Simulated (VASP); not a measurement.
Wanted: the native input for a VASP 6.6.1 run.

```yaml
Task: single point
Functional: r2SCAN
Potentials_or_basis: VASP PAW PBE potentials, release 64 (B_h, N_h)
Cutoff: 1460 eV
k_mesh: 12 × 12 × 6
Occupations: gaussian, width 0.05 eV
Spin: no spin polarisation
Dipole_correction: no
Further_INCAR_settings: ALGO = Normal; EDIFF = 1e-06; NBANDS = 16
```

Crystal: BN.

```
CELL_PARAMETERS angstrom
2.50581 0.00000 0.00000
-1.25290 2.17009 0.00000
0.00000 0.00000 4.20774
ATOMIC_POSITIONS crystal
B 0.66667 0.33333 0.99980
B 0.33333 0.66667 0.49980
N 0.66667 0.33333 0.62520
N 0.33333 0.66667 0.12520
```

This cell differs from its parent crystal: strain -0.015 along x and y, +0.000 along z.

The input as run:

POSCAR

```
BN
1.0
    2.5058070255      0.0000000000      0.0000000000
   -1.2529035128      2.1700925411      0.0000000000
    0.0000000000      0.0000000000      4.2077449346
B N
2 2
Direct
    0.6666666667      0.3333333333      0.9997995909
    0.3333333333      0.6666666667      0.4997995909
    0.6666666667      0.3333333333      0.6252004091
    0.3333333333      0.6666666667      0.1252004091
```

INCAR.step1

```
SYSTEM = BN
ALGO = Normal
EDIFF = 1E-5
ENCUT = 1460
GGA = PE
GGA_COMPAT = .FALSE.
ISMEAR = 0
LASPH = .TRUE.
LCHARG = .FALSE.
LREAL = .FALSE.
LWAVE = .TRUE.
NBANDS = 16
NELM = 120
PREC = Accurate
SIGMA = 0.05
```

INCAR.step2

```
SYSTEM = BN
ALGO = Normal
EDIFF = 1E-6
ENCUT = 1460
GGA_COMPAT = .FALSE.
ISIF = 2
ISMEAR = 0
ISTART = 1
LASPH = .TRUE.
LCHARG = .FALSE.
LMIXTAU = .TRUE.
LREAL = .FALSE.
LWAVE = .FALSE.
METAGGA = R2SCAN
NBANDS = 16
NELM = 120
PREC = Accurate
SIGMA = 0.05
```

KPOINTS

```
k-points
0
G
  12 12 6
  0 0 0
```

Potentials or basis: VASP PAW PBE potentials, release 64 (B_h, N_h).

Launch:

```console
$ cat potpaw_PBE.64/B_h/POTCAR potpaw_PBE.64/N_h/POTCAR > POTCAR
$ cp INCAR.step1 INCAR
$ mpirun -np 1 vasp_std > vasp.out
$ cp INCAR.step2 INCAR
$ mpirun -np 1 vasp_std > vasp.out
```

Results of the run:

```yaml
Pressure: 12.1 GPa
Largest_force: 0.035 eV/Å
Band_gap_on_the_k_mesh: 5.64 eV (least direct gap 8.99 eV)
```

Caveat: the cell differs from its parent crystal (strain -0.015 along x and y, +0.000 along z); the stress differs along the axes, from 1 to 17 GPa; the PAW data sets were made with another functional, which shifts forces and pressure a little.

Run time: 5 min on 1 thread of Intel(R) Xeon(R) Platinum 8259CL CPU @ 2.50GHz (Skylake/Cascade Lake) (shared host), peak memory 0.3 GiB.
